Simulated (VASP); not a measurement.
Set up this calculation in VASP 6.6.1, as the native input.

```
Task                   : single point
Functional             : r2SCAN
Potentials or basis    : VASP PAW PBE potentials, release 64 (Cs_sv)
Cutoff                 : 520 eV
k mesh                 : 7 × 7 × 7
Occupations            : methfessel-paxton, width 0.6 eV
Spin                   : no spin polarisation
Dipole correction      : no
Further INCAR settings : ALGO = Normal; EDIFF = 1e-06; NBANDS = 10
```

Cs:

```
CELL_PARAMETERS angstrom
-3.13489 3.13489 3.13489
3.13489 -3.13489 3.13489
3.13489 3.13489 -3.13489
ATOMIC_POSITIONS crystal
Cs 0.00000 0.00000 0.00000
```

The input as run:

POSCAR

```
Cs
1.0
   -3.1348857123      3.1348857123      3.1348857123
    3.1348857123     -3.1348857123      3.1348857123
    3.1348857123      3.1348857123     -3.1348857123
Cs
1
Direct
    0.0000000000      0.0000000000      0.0000000000
```

INCAR.step1

```
ALGO     = Normal         # electronic algorithm
EDIFF    = 1E-4           # SCF threshold, eV
ENCUT    = 520            # plane-wave cutoff, eV
GGA      = PE             # functional
ISMEAR   = 1              # smearing method
LASPH    = True           # aspherical terms in the spheres
LCHARG   = False          # write CHGCAR
LREAL    = False          # projectors in reciprocal space
LWAVE    = True           # write WAVECAR
NBANDS   = 10             # bands
NELM     = 60             # most SCF steps
PREC     = Accurate       # precision mode
SIGMA    = 0.6            # smearing width, eV
```

INCAR.step2

```
ALGO     = Normal         # electronic algorithm
EDIFF    = 1E-6           # SCF threshold, eV
ENCUT    = 520            # plane-wave cutoff, eV
ISIF     = 2              # what is computed and relaxed
ISMEAR   = 1              # smearing method
ISTART   = 1            
LASPH    = True           # aspherical terms in the spheres
LCHARG   = False          # write CHGCAR
LMIXTAU  = True         
LREAL    = False          # projectors in reciprocal space
LWAVE    = False          # write WAVECAR
METAGGA  = R2SCAN         # meta-GGA
NBANDS   = 10             # bands
NELM     = 60             # most SCF steps
PREC     = Accurate       # precision mode
SIGMA    = 0.6            # smearing width, eV
```

KPOINTS

```
k-points
0
Gamma
  7 7 7
```

Potentials or basis: VASP PAW PBE potentials, release 64 (Cs_sv).

Run with:

```sh
$ cat potpaw_PBE.64/Cs_sv/POTCAR > POTCAR
$ cp INCAR.step1 INCAR
$ mpirun -np 1 vasp_std > vasp.out
$ cp INCAR.step2 INCAR
$ mpirun -np 1 vasp_std > vasp.out
```

Results of the run:

```yaml
Pressure: 0.0 GPa
Band_gap_on_the_k_mesh: zero (an odd number of electrons rules out a gap without spin polarisation)
```

Caveat: so wide a smearing shifts energies and pressures; the PAW data sets were made with another functional, which shifts forces and pressure a little; spin-orbit coupling is left out, which moves the levels of the heavy elements.

Run time: 80 s on 1 thread of Intel Xeon 8481C (shared host), peak memory 0.26 GiB.
